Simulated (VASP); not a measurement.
# Al5Si3C3N5 (an interface model): single point with PBEsol

Al5Si3C3N5 (an interface model):

```
CELL_PARAMETERS angstrom
0.00000 0.00000 5.10960
3.11382 0.00000 0.00000
0.00000 21.40129 0.00000
ATOMIC_POSITIONS crystal
Si 0.00010 0.00000 0.08222
Si 0.00010 0.50000 0.20555
Si 0.00010 0.00000 0.32887
Si 0.50010 0.50000 0.04111
Si 0.50010 0.00000 0.16444
Si 0.50010 0.50000 0.28776
Al 0.00010 0.50000 0.45309
Al 0.00010 0.00000 0.57910
Al 0.00010 0.50000 0.70510
Al 0.00010 0.00000 0.83110
Al 0.00010 0.50000 0.95711
Al 0.50010 0.00000 0.41109
Al 0.50010 0.50000 0.53709
Al 0.50010 0.00000 0.66310
Al 0.50010 0.50000 0.78910
Al 0.50010 0.00000 0.91510
C 0.37590 0.00000 0.08222
C 0.37590 0.50000 0.20555
C 0.37590 0.00000 0.32887
C 0.87590 0.50000 0.04111
C 0.87590 0.00000 0.16444
C 0.87590 0.50000 0.28776
N 0.37590 0.50000 0.45309
N 0.37590 0.00000 0.57910
N 0.37590 0.50000 0.70510
N 0.37590 0.00000 0.83110
N 0.37590 0.50000 0.95711
N 0.87590 0.00000 0.41109
N 0.87590 0.50000 0.53709
N 0.87590 0.00000 0.66310
N 0.87590 0.50000 0.78910
N 0.87590 0.00000 0.91510
```

* Program: VASP 6.6.1
* Task: single point
* Functional: PBEsol
* Potentials or basis: VASP PAW PBE potentials, release 64 (Si, Al, C, N)
* Cutoff: 520 eV
* k mesh: 4 × 6 × 1
* Occupations: fermi-dirac, width 0.05 eV
* Spin: no spin polarisation

The pressure is -3.8 GPa, the largest force is 1.944 eV/Å and the band gap on the k mesh is 2.61 eV (least direct gap 2.87 eV).

Forces in eV/Å, atoms in the order of the input:
```
Si   0.000 -0.548 -0.394
Si   0.000 -0.316  0.203
Si   0.000  0.344  0.381
Si   0.000 -0.635  0.363
Si   0.000  0.318  0.230
Si   0.000  0.462 -0.373
Al   0.000  0.200  0.336
Al   0.000  0.041 -0.042
Al   0.000  0.026 -0.123
Al   0.000  0.086 -0.248
Al   0.000 -0.735 -0.177
Al   0.000  1.283 -0.058
Al   0.000 -0.084 -0.260
Al   0.000 -0.020 -0.126
Al   0.000 -0.028 -0.045
Al   0.000 -0.098  0.306
C    0.000 -0.913 -0.272
C    0.000 -0.523 -0.057
C    0.000 -1.749 -0.848
C    0.000  1.190 -0.683
C    0.000  0.528 -0.059
C    0.000  0.850 -0.234
N    0.000  0.561  0.156
N    0.000  0.085  0.121
N    0.000  0.032  0.114
N    0.000  0.133  0.082
N    0.000  1.072  0.643
N    0.000 -0.778  0.602
N    0.000 -0.154  0.082
N    0.000 -0.041  0.114
N    0.000 -0.086  0.120
N    0.000 -0.502  0.146
```

Stress tensor (GPa, compression positive):
```
-3.82  0.00  0.00
 0.00  0.08  0.07
 0.00  0.07 -7.76
```

Levels at points of the mesh, in eV from the valence-band top:
```tsv
k point	band 62	band 63	band 64	band 65	band 66	band 67
(0.00, 0.00, 0.00)	-0.46	-0.17	0.00	2.87	2.92	3.66
(0.50, 0.00, 0.00)	-0.78	-0.77	-0.76	3.21	3.23	3.79
(0.00, 0.50, 0.00)	-2.02	-1.31	-1.29	3.38	3.42	3.57
(0.50, 0.50, 0.00)	-1.94	-1.61	-1.56	3.23	3.27	3.57
```

It took 11 min on 1 thread of Oxide Virtual Turin-like Processor (shared host), peak memory 0.47 GiB.

Caveat: the PAW data sets were made with another functional, which shifts forces and pressure a little.
